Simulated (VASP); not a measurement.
Ge2Sb2O: relaxation of cell and atoms with PBE

Ge2Sb2O:

```
Ge Sb O
1.0
     4.29941    0.00000    0.00000
    -2.14971    3.72340    0.00000
     0.00000    0.00000    6.98576
Ge Sb O
2 2 1
Direct
  0.00000 0.00000 0.99478
  0.66667 0.33333 0.63044
  0.66667 0.33333 0.23830
  0.33333 0.66667 0.76860
  0.33333 0.66667 0.36788
```

The cell was generated, and may not be a known phase.

```json
{
  "Program": "VASP 6.6.1",
  "Task": "relaxation of cell and atoms",
  "Functional": "PBE",
  "Potentials or basis": "VASP PAW PBE potentials, release 64 (Ge_d, Sb, O)",
  "Cutoff": "600 eV",
  "k mesh": "3 × 3 × 2",
  "Occupations": "gaussian, width 0.15 eV",
  "Spin": "no spin polarisation",
  "Dipole correction": "no",
  "Further INCAR settings": "ALGO = Normal; EDIFF = 1e-07; IBRION = 2; EDIFFG = -0.08; NSW = 36; ISIF = 3"
}
```

```
Relaxed volume                        : 22.01 Å³/atom
Relaxed cell                          : a = 3.935 Å, b = 3.935 Å, c = 8.206 Å, α = 90.00°, β = 90.00°, γ = 120.00°
Space group after relaxing (to 0.1 Å) : P3m1 (No. 156)
Energy gained by relaxing             : 208.3 meV/atom
Ionic steps                           : 20
Pressure after relaxing               : -0.1 GPa
Largest force after relaxing          : 0.032 eV/Å
Band gap on the k mesh                : zero (bands 22 and 23 overlap by 1.39 eV)
```

Forces on the atoms (eV/Å):
```
Ge   0.000  0.000  0.014
Ge   0.000  0.000 -0.009
Sb   0.000  0.000  0.026
Sb   0.000  0.000 -0.032
O    0.000  0.000  0.000
```

Step by step:
| step | energy change (eV) | largest force (eV/Å) | pressure (GPa) | volume (Å³) |
| --- | --- | --- | --- | --- |
| 1 | 0.0000 | 1.2192 | -0.68 | 111.83 |
| 2 | -0.1509 | 0.9517 | 0.44 | 110.29 |
| 3 | -0.1604 | 0.9393 | 0.87 | 109.81 |
| 4 | -0.2923 | 0.9653 | 0.65 | 110.32 |
| 5 | -0.5188 | 1.8356 | 0.53 | 111.70 |
| 6 | -0.6095 | 1.5188 | 0.14 | 112.12 |
| 7 | -0.7654 | 1.0613 | -0.67 | 113.23 |
| 8 | -0.7727 | 0.8311 | -0.44 | 114.80 |
| 9 | -0.8010 | 0.9257 | -0.79 | 114.20 |
| 10 | -0.8540 | 0.8591 | -0.72 | 113.48 |
| 11 | -0.9661 | 0.4924 | -0.07 | 111.33 |
| 12 | -0.8939 | 1.0645 | 2.50 | 107.05 |
| 13 | -0.9906 | 0.5510 | 0.57 | 109.98 |
| 14 | -1.0067 | 0.4176 | 0.05 | 110.65 |
| 15 | -1.0182 | 0.1808 | -0.83 | 111.87 |
| 16 | -1.0282 | 0.1931 | -0.22 | 110.63 |
| 17 | -1.0301 | 0.2089 | 0.21 | 109.84 |
| 18 | -1.0348 | 0.1707 | 0.15 | 109.88 |
| 19 | -1.0402 | 0.1077 | 0.01 | 109.99 |
| 20 | -1.0415 | 0.0323 | -0.09 | 110.06 |

Final structure:
```yaml
crystal:
  lattice:
    - [3.93521, 0.00000, 0.00000]
    - [-1.96761, 3.40799, 0.00000]
    - [0.00000, 0.00000, 8.20633]
  atoms:
    - { symbol: Ge, position: [0.00000, 0.00000, 0.00383] }
    - { symbol: Ge, position: [0.66667, 0.33333, 0.60371] }
    - { symbol: Sb, position: [0.66667, 0.33333, 0.26026] }
    - { symbol: Sb, position: [0.33333, 0.66667, 0.81496] }
    - { symbol: O, position: [0.33333, 0.66667, 0.31724] }
```

Levels at points of the mesh, in eV from the Fermi level:
```
           k point  band 19  band 20  band 21  band 22  band 23  band 24  band 25  band 26
(0.00, 0.00, 0.00)    -0.91    -0.38    -0.38     0.78     0.78     2.05     2.43     2.67
(0.00, 0.00, 0.50)    -0.43    -0.43     0.73     0.84     1.12     1.12     1.87     1.87
```

Run time: 7.2 min on 1 thread of Intel Xeon 8481C (shared host), peak memory 0.28 GiB.

Caveat: the k points lie up to 0.61 Å⁻¹ apart in the final cell, too coarse for converged energies and pressures of a metal; a cell axis changed by over 15 % at a fixed basis, so the end point is rough; spin-orbit coupling is left out, which moves the levels of the heavy elements; the relaxation stopped at a loose force limit of 0.08 eV/Å, so its end isn't a converged minimum.
